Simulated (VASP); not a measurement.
Set up this calculation in VASP 6.6.1, as the native input.

```
Task                               : single point
Functional                         : HSE06
Potentials or basis                : VASP PAW PBE potentials, release 64 (Pb_d, Se)
Cutoff                             : 400 eV
k mesh                             : 4 × 4 × 4
Occupations                        : fermi-dirac, width 0.02 eV
Spin                               : no spin polarisation
Dipole correction                  : no
Grid for exact exchange (PRECFOCK) : Normal
Further INCAR settings             : ALGO = Normal; EDIFF = 1e-06; NBANDS = 20
Share of exact exchange            : 0.25
Screening parameter                : 0.2079 1/Å
```

Crystal: PbSe2.

```
Pb Se
1.0
     0.00000    3.53633    3.53633
     3.53633    0.00000    3.53633
     3.53633    3.53633    0.00000
Pb Se
1 2
Cartesian
  0.0000 0.0000 0.0000
  1.7682 1.7682 1.7682
  5.3045 5.3045 5.3045
```

The input as run:

POSCAR

```
PbSe2
1.0
    0.0000000000      3.5363334643      3.5363334643
    3.5363334643      0.0000000000      3.5363334643
    3.5363334643      3.5363334643      0.0000000000
Pb Se
1 2
Direct
    0.0000000000      0.0000000000      0.0000000000
    0.2500000000      0.2500000000      0.2500000000
    0.7500000000      0.7500000000      0.7500000000
```

INCAR.step1

```
PREC = Accurate
ENCUT = 400
EDIFF = 1E-5
ISMEAR = -1
SIGMA = 0.02
LREAL = False
LASPH = True
NELM = 120
ALGO = Normal
ISIF = 2
LWAVE = True
GGA = PE
NBANDS = 20
GGA_COMPAT = False
```

INCAR.step2

```
PREC = Accurate
ENCUT = 400
EDIFF = 1E-6
ISMEAR = -1
SIGMA = 0.02
LREAL = False
LASPH = True
NELM = 120
ALGO = Normal
ISIF = 2
LWAVE = False
LCHARG = True
GGA = PE
LHFCALC = True
HFSCREEN = 0.2079
PRECFOCK = Normal
LELF = True
LVHAR = True
ISTART = 1
NBANDS = 20
GGA_COMPAT = False
```

KPOINTS

```
regular mesh
0
Gamma
  4 4 4
```

Potentials or basis: VASP PAW PBE potentials, release 64 (Pb_d, Se).

Command:

```sh
$ cat potpaw_PBE.64/Pb_d/POTCAR potpaw_PBE.64/Se/POTCAR > POTCAR
$ cp INCAR.step1 INCAR
$ mpirun -np 1 vasp_std > vasp.out
$ cp INCAR.step2 INCAR
$ mpirun -np 1 vasp_std > vasp.out
```

Results of the run:

* Pressure: -0.7 GPa
* Band gap on the k mesh: zero (bands 13 and 14 overlap by 1.70 eV)

Caveat: the k points lie up to 0.38 Å⁻¹ apart, too coarse for converged energies and pressures of a metal; the structure was generated, so it needn't be the stable form of PbSe2; the PAW data sets were made with another functional, which shifts forces and pressure a little; spin-orbit coupling is left out, which moves the levels of the heavy elements.

Run time: 22 min on 1 thread of Intel Xeon 8481C (shared host), peak memory 0.32 GiB.
